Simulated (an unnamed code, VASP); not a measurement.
# Two plane-wave programs on MgZnTe2

```xyz
8
Lattice="0.0001 4.4967 -0.0012 -0.0004 -0.0019 6.3345 8.9915 0.0003 0.0001" Properties=species:S:1:pos:R:3 pbc="T T T"
Mg    2.2521    2.2447    3.1660
Mg    6.7496    2.2491    3.1670
Zn   -0.0061    0.0029    6.3368
Zn    4.4892   -0.0071    6.3347
Te    2.2434   -0.0039    4.8386
Te    6.7396    0.0003    4.8391
Te    0.0045    2.2537    1.4943
Te    4.5007    2.2451    1.4939
```

Change from the starting cell: cell x2, atoms moved at random (sigma 0.05 Å) and cell strained at random (1.5 %), then relaxed without symmetry.

Alike in both runs: functional PBE; k mesh 4 × 2 × 2; occupations gaussian, width 0.1 eV; no spin polarisation.

The unnamed code relaxed the structure, and its values are those at the end. VASP's run is a single point on that final structure, the one shown.

|  | VASP | unnamed code |
| --- | --- | --- |
| version | VASP 6.6.1 | unnamed code |
| potentials or method | VASP PAW PBE potentials, release 64 (Mg, Zn, Te), cutoff 600 eV | scalar-relativistic, plane waves, PAW |
| valence electrons in the cell | 52 | 108 |

|  | VASP | unnamed code | unnamed code less VASP |
| --- | --- | --- | --- |
| gap on the k mesh at the Fermi level (eV) | 1.45 | 1.46 | +0.004 |
| least direct gap on the mesh (eV) | 1.45 | 1.46 | +0.004 |
| pressure (GPa) | 0.0 | 0.0 | -0.01 |
| rms of the force components (eV/Å) | 0.007 | 0.005 | -0.0014 |

With one functional, cell and mesh, what is left measures potentials, basis and numerics. VASP's potentials hold 52 valence electrons a cell and the unnamed code's 108, so a difference there can come from the potentials and not from the codes.

The k mesh is coarse, so the values compare programs but aren't converged. Spin-orbit coupling is off throughout.

Cost of the runs:

|  | unnamed code | VASP |
| --- | --- | --- |
| wall time | 24 s | not given |
| run on | 1 thread | 1 core |
| processor | AMD EPYC 9R45 (Zen 5) | Intel Xeon 6975P-C |
| launch command | `dft run input.yaml --threads 1 --pin off --max-ram 2560MiB --backend cpu --events-out ev --progress --plain --runs-dir out` | `mpirun -np 1 vasp_std > vasp.out` |

Each run was timed once on a host shared with other jobs, which can slow it. The unnamed code's time covers its whole relaxation, of 4 steps. The unnamed code was a development build.
